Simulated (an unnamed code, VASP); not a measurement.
## BaO in VASP and in the unnamed code

```
Ba O
1.0
     0.00000    2.76430    2.76430
     2.76430    0.00000    2.76430
     2.76430    2.76430    0.00000
Ba O
1 1
Direct
  0.00000 0.00000 0.00000
  0.50000 0.50000 0.50000
```

Alike in both runs: functional PBE; dispersion D3(BJ); k mesh 8 × 8 × 8; occupations gaussian, width 0.02 eV; no spin polarisation.

The unnamed code relaxed the structure, and its values are those at the end. VASP's run is a single point on that final structure, the one shown.

|  | VASP | unnamed code |
| --- | --- | --- |
| version | VASP 6.6.1 | unnamed code |
| potentials or method | VASP PAW PBE potentials, release 64 (Ba_sv, O_h) | scalar-relativistic, plane waves, PAW |
| plane-wave cutoff (eV) | 1340 | 420 |
| valence electrons in the cell | 16 | 16 |

VASP gave:

* gap on the k mesh at the Fermi level (eV): 1.96
* least direct gap on the mesh (eV): 1.96
* pressure (GPa): 1.7

**Question.** What did the unnamed code give for the same quantities?

**Answer.** gap on the k mesh at the Fermi level (eV): 2.02; least direct gap on the mesh (eV): 2.02; pressure (GPa): 0.0.

Neither program's run includes spin-orbit coupling.

Cost of the runs:

- unnamed code: 6.1 s of wall time on 1 thread of an Intel Xeon Platinum 8559C (Emerald Rapids), started by `dft run input.yaml --threads 1 --pin off --max-ram 2560MiB --backend cpu --events-out ev --progress --plain --runs-dir out`.

Each time is that of a single run on a shared host, so it is rough. The unnamed code's time covers its whole relaxation, of 7 steps. The unnamed code was a development build. These times show the scale of the cost.
